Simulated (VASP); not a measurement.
Set up this calculation in VASP 6.6.1, as the native input.

| Quantity | Value |
| --- | --- |
| Task | single point |
| Functional | LDA |
| Potentials or basis | VASP PAW LDA potentials, release 64 (Mo_sv, Os) |
| Cutoff | 520 eV |
| k mesh | 9 × 9 × 5 |
| Occupations | methfessel-paxton, width 0.05 eV |
| Spin | no spin polarisation |
| Dipole correction | no |
| Further INCAR settings | ALGO = Normal; EDIFF = 1e-06; NBANDS = 18 |

The structure of MoOs lies in POSCAR:

```
MoOs
1.0
    2.7817556900      0.0000000000      0.0000000000
   -1.3908778400      2.4090710900      0.0000000000
    0.0000000000      0.0000000000      4.5070550000
Mo Os
1 1
Direct
    0.7044219188      0.3624788623      0.4745651108
    0.3708866885      0.6930037746     -0.0248319446
```

These files were run (other wordings do the same):

INCAR

```
ALGO = Normal ; EDIFF = 1E-6
ENCUT = 520 ; ISIF = 2
ISMEAR = 1 ; LASPH = True
LCHARG = False ; LREAL = False
LWAVE = False ; NBANDS = 18
NELM = 100 ; PREC = Accurate
SIGMA = 0.05
```

KPOINTS

```
k-points
0
Gamma
  9 9 5
```

Potentials or basis: VASP PAW LDA potentials, release 64 (Mo_sv, Os).

Launch:

```console
$ cat potpaw_LDA.64/Mo_sv/POTCAR potpaw_LDA.64/Os/POTCAR > POTCAR
$ mpirun -np 1 vasp_std > vasp.out
```

It gave:

```yaml
Pressure: -15.7 GPa
Largest_force: 0.040 eV/Å
Band_gap_on_the_k_mesh: zero (bands 11 and 12 overlap by 2.43 eV)
```

Caveat: the cell stands under tension; spin-orbit coupling is left out, which moves the levels of the heavy elements.

Wall time 69 s on 1 thread of Intel(R) Xeon(R) Platinum 8488C (Sapphire Rapids), with other jobs on the host, peak memory 0.23 GiB.
